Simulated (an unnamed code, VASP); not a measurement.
# HfGaTe: VASP beside the unnamed code

```
Hf Ga Te
1.0
     3.74877    0.00000    0.00000
     0.00000    3.74877    0.00000
     0.00000    0.00000    9.93883
Hf Ga Te
2 2 2
Direct
  0.00000 0.50000 0.21700
  0.50000 0.00000 0.78300
  0.00000 0.00000 0.00000
  0.50000 0.50000 0.00000
  0.00000 0.50000 0.64500
  0.50000 0.00000 0.35500
```

Alike in both runs: task single point; functional r2SCAN; k mesh 7 × 7 × 3; occupations methfessel-paxton of order 1, width 0.0611 eV; no spin polarisation.

|  | VASP | unnamed code |
| --- | --- | --- |
| version | VASP 6.6.1 | unnamed code |
| potentials or method | VASP PAW PBE potentials, release 64 (Hf_pv, Ga_d, Te), cutoff 550 eV | PAW plane waves |
| valence electrons in the cell | 58 | 110 |

|  | VASP | unnamed code | unnamed code less VASP |
| --- | --- | --- | --- |
| pressure (GPa) | -1.1 | -0.8 | +0.34 |
| traceless stress, the component that is largest in VASP (GPa) | 2.58 | 2.61 | +0.033 |
| rms of the force components (eV/Å) | 0.474 | 0.479 | +0.0049 |

VASP's potentials were made for PBE, not for r2SCAN. Atom by atom the forces differ by 0.012 eV/Å (rms over components). With one functional, cell and mesh, what is left measures potentials, basis and numerics. VASP's potentials hold 58 valence electrons a cell and the unnamed code's 110, so a difference there can come from the potentials and not from the codes.

Spin-orbit coupling is off throughout.
